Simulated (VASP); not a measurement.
A run of VASP 6.6.1:

The input POSCAR:

```
NiIrO2
1.0
    3.5589930000      0.0240870000      0.0060970000
    0.0240870000      3.5273010000     -0.0315270000
    0.0060970000     -0.0315270000      3.5651980000
Ni Ir O
1 1 2
Direct
    0.5168030000      0.4975010000      0.5177930000
    0.9933620000      0.9890010000      0.0178270000
    0.9925490000      0.4993870000      0.0104570000
    0.0074750000      0.9894920000      0.5176300000
```

The input INCAR.step1:

```
SYSTEM = NiIrO2
PREC = Accurate
ENCUT = 520
ISMEAR = -5
SIGMA = 0.0391
LREAL = .FALSE.
LASPH = .TRUE.
NELM = 150
ISPIN = 2
MAGMOM = 2 -1 0 0
LMAXMIX = 4
LDAU = .TRUE.
LDAUTYPE = 2
LDAUL = 2 2 -1
LDAUU = 1.41 2.28 0
LDAUJ = 0 0 0
GGA = PE
ALGO = Normal
EDIFF = 1E-4
LWAVE = .TRUE.
LCHARG = .FALSE.
```

File INCAR.step2:

```
SYSTEM = NiIrO2
PREC = Accurate
ENCUT = 520
EDIFF = 1E-7
ISMEAR = -1
SIGMA = 0.0391
LREAL = .FALSE.
LASPH = .TRUE.
NELM = 150
ALGO = Normal
ISIF = 2
LWAVE = .FALSE.
LCHARG = .FALSE.
ISPIN = 2
MAGMOM = 2 -1 0 0
LORBIT = 11
LMAXMIX = 4
LDAU = .TRUE.
LDAUTYPE = 2
LDAUL = 2 2 -1
LDAUU = 1.41 2.28 0
LDAUJ = 0 0 0
LDAUPRINT = 1
METAGGA = R2SCAN
LMIXTAU = .TRUE.
ISTART = 1
```

File KPOINTS:

```
Automatic mesh
0
Gamma
  5 5 5
  0 0.5 0
```

Potentials or basis: VASP PAW PBE potentials, release 64 (Ni, Ir, O).

Run with:

```sh
$ cat potpaw_PBE.64/Ni/POTCAR potpaw_PBE.64/Ir/POTCAR potpaw_PBE.64/O/POTCAR > POTCAR
$ cp INCAR.step1 INCAR
$ mpirun -np 1 vasp_std > vasp.out
$ cp INCAR.step2 INCAR
$ mpirun -np 1 vasp_std > vasp.out
```

Hardware: 1 thread of Intel(R) Xeon(R) Platinum 8481C CPU @ 2.70GHz (Sapphire Rapids), on a shared host.

Estimate the wall time of this run.

It took 8.2 min on 1 thread of Intel(R) Xeon(R) Platinum 8481C CPU @ 2.70GHz (Sapphire Rapids) (shared host), peak memory 0.27 GiB. Counts: k points 63.
